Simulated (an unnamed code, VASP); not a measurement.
**B: VASP beside the unnamed code**

INCAR

```
  PREC = Accurate
  ENCUT = 420
  EDIFF = 1E-6
  ISMEAR = -1
  SIGMA = 0.1
  LREAL = False
  LASPH = True
  NELM = 200
  ALGO = Normal
  ISIF = 2
  LWAVE = False
  LCHARG = False
  ISPIN = 2
  MAGMOM = 1
  LORBIT = 11
  GGA = PE
  NBANDS = 12
  GGA_COMPAT = False
```

KPOINTS

```
regular mesh
0
Gamma
  1 1 1
```

File POSCAR:

```
B
1.0
    8.0000000000      0.0000000000      0.0000000000
    0.0000000000      8.3000000000      0.0000000000
    0.0000000000      0.0000000000      8.6000000000
B
1
Direct
    0.0000000000      0.0000000000      0.0000000000
```

Input for the unnamed code:

```yaml
crystal:
  lattice:
    - [8.0, 0.0, 0.0]
    - [0.0, 8.3, 0.0]
    - [0.0, 0.0, 8.6]
  atoms:
    - { symbol: B, position: [0.0, 0.0, 0.0], spin: 1 }
kpoints:
  mp_grid: { grid: [1, 1, 1], shift: [0, 0, 0] }
hamiltonian:
  xc: pbe
  pseudopotentials: { kind: nc }
scf:
  occupations: { method: fermi_dirac, width: 0.1 }
magnetization:
  spin_polarized: true
output:
  forces: true
```

Alike in both runs: task single point; functional PBE; k mesh 1 × 1 × 1; occupations fermi-dirac, width 0.1 eV; collinear spin.

|  | VASP | unnamed code |
| --- | --- | --- |
| version | VASP 6.6.1 | unnamed-code development build |
| potentials or method | VASP PAW PBE potentials, release 64 (B) | scalar-relativistic |
| plane-wave cutoff (eV) | 420 | 1116 |

|  | VASP | unnamed code | unnamed code less VASP |
| --- | --- | --- | --- |
| net moment per atom (μB) | 1.00 | 1.00 | 0.000 |
| size of the moment on the site where the two differ most (μB) | 0.42 | 0.99 | +0.569 |

Site moments also hang on the region over which each program counts them. The unnamed code's warnings: negative dielectric reading.
